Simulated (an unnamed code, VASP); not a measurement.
## Two plane-wave programs on NaCl

Contents of POSCAR:

```
NaCl
1.0
    0.0000000000      2.8026988303      2.8696833324
    2.8026988303      0.0000000000      2.8696833324
    2.8026988303      2.8026988303      0.0000000000
Na Cl
1 1
Direct
    0.0000000000      0.0000000000      0.0000000000
    0.5000000000      0.5000000000      0.5000000000
```

Contents of INCAR.step1:

```
ALGO     = Normal         # electronic algorithm
EDIFF    = 1E-5           # SCF threshold, eV
ENCUT    = 1250           # plane-wave cutoff, eV
GGA      = PE             # functional
GGA_COMPAT= False        
ISMEAR   = 0              # smearing method
LASPH    = True           # aspherical terms in the spheres
LCHARG   = False          # write CHGCAR
LREAL    = False          # projectors in reciprocal space
LWAVE    = True           # write WAVECAR
NBANDS   = 15             # bands
NELM     = 120            # most SCF steps
PREC     = Accurate       # precision mode
SIGMA    = 0.01           # smearing width, eV
```

File INCAR.step2:

```
ALGO     = Normal         # electronic algorithm
EDIFF    = 1E-6           # SCF threshold, eV
ENCUT    = 1250           # plane-wave cutoff, eV
GGA_COMPAT= False        
ISIF     = 2              # what is computed and relaxed
ISMEAR   = 0              # smearing method
ISTART   = 1            
LASPH    = True           # aspherical terms in the spheres
LCHARG   = True           # write CHGCAR
LELF     = True           # ELF
LMIXTAU  = True         
LREAL    = False          # projectors in reciprocal space
LVHAR    = True         
LWAVE    = False          # write WAVECAR
METAGGA  = R2SCAN         # meta-GGA
NBANDS   = 15             # bands
NELM     = 120            # most SCF steps
PREC     = Accurate       # precision mode
SIGMA    = 0.01           # smearing width, eV
```

File KPOINTS:

```
k-points
0
Gamma
  8 8 8
```

Input for the unnamed code:

```yaml
crystal:
  lattice:
    - [0.0, 2.8026988303, 2.8696833324]
    - [2.8026988303, 0.0, 2.8696833324]
    - [2.8026988303, 2.8026988303, 0.0]
  atoms:
    - { symbol: Na, position: [0.0, 0.0, 0.0] }
    - { symbol: Cl, position: [0.5, 0.5, 0.5] }
kpoints:
  mp_grid: { grid: [8, 8, 8] }
  band_path:
    path:
      - [0.0, 0.0, 0.0]
      - [0.5, 0.0, 0.5]
      - [0.625, 0.25, 0.625]
      - [0.375, 0.375, 0.75]
      - [0.5, 0.5, 0.5]
      - [0.5, 0.25, 0.75]
    npoints: 1
hamiltonian:
  xc: r2scan
scf:
  occupations: { method: fixed }
  n_extra_bands: 4
output:
  forces: true
  stress: true
  eigenvalues: true
```

Change from the starting cell: uniaxial_z strain +2.4%.

Alike in both runs: task single point; functional r2SCAN; k mesh 8 × 8 × 8; no spin polarisation.

|  | VASP | unnamed code |
| --- | --- | --- |
| version | VASP 6.6.1 | unnamed code |
| potentials or method | VASP PAW PBE potentials, release 64 (Na_sv, Cl) | plane waves, PAW |
| plane-wave cutoff (eV) | 1250 | 500 |
| occupations | gaussian, width 0.01 eV | fixed |
| valence electrons in the cell | 16 | 16 |

VASP gave:

```
gap on the k mesh at the Fermi level (eV)                     : 5.87
pressure (GPa)                                                : -0.6
traceless stress, the component that is largest in VASP (GPa) : -0.63
```

Q: What did the unnamed code give for the same quantities?

A: gap on the k mesh at the Fermi level (eV): 5.87; pressure (GPa): -0.5; traceless stress, the component that is largest in VASP (GPa): -0.63.

VASP's potentials were made for PBE, not for r2SCAN.

Time and hardware:

- unnamed code: 1.7 s of wall time on 4 threads (processor not recorded), started by `dft run input.yaml --threads 4 --pin off --max-ram 3686MiB --backend cpu --events-out ev --progress --plain --runs-dir out`.

Each run was timed once on a host shared with other jobs, which can slow it. A time includes anything else that the run computed. The unnamed code was a development build. These times show the scale of the cost.
